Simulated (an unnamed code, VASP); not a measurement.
## K in VASP and in the unnamed code

```
K
1.0
     8.97602    5.18231    1.60671
    -8.97602    5.18231    1.60671
     0.00000  -10.36462    1.60671
K
6
Direct
  0.44224 0.24415 0.03251
  0.03251 0.44224 0.24415
  0.24415 0.03251 0.44224
  0.55776 0.75585 0.96749
  0.96749 0.55776 0.75585
  0.75585 0.96749 0.55776
```

Alike in both runs: functional PBE; k mesh 6 × 6 × 6; occupations gaussian, width 0.1 eV; no spin polarisation.

The unnamed code relaxed the structure, and its values are those at the end. VASP's run is a single point on that final structure, the one shown.

|  | VASP | unnamed code |
| --- | --- | --- |
| version | VASP 6.6.1 | unnamed code |
| potentials or method | VASP PAW PBE potentials, release 64 (K_sv), cutoff 520 eV | scalar-relativistic, plane waves, PAW |
| valence electrons in the cell | 54 | 54 |

The unnamed code gave:

- gap on the k mesh at the Fermi level (eV): none
- pressure (GPa): 0.2
- rms of the force components (eV/Å): 0.014

Task: Which values does VASP return?

Result: gap on the k mesh at the Fermi level (eV): none; pressure (GPa): 0.2; rms of the force components (eV/Å): 0.013.

A gap of «none» marks a metal or a gap that the smearing closes.
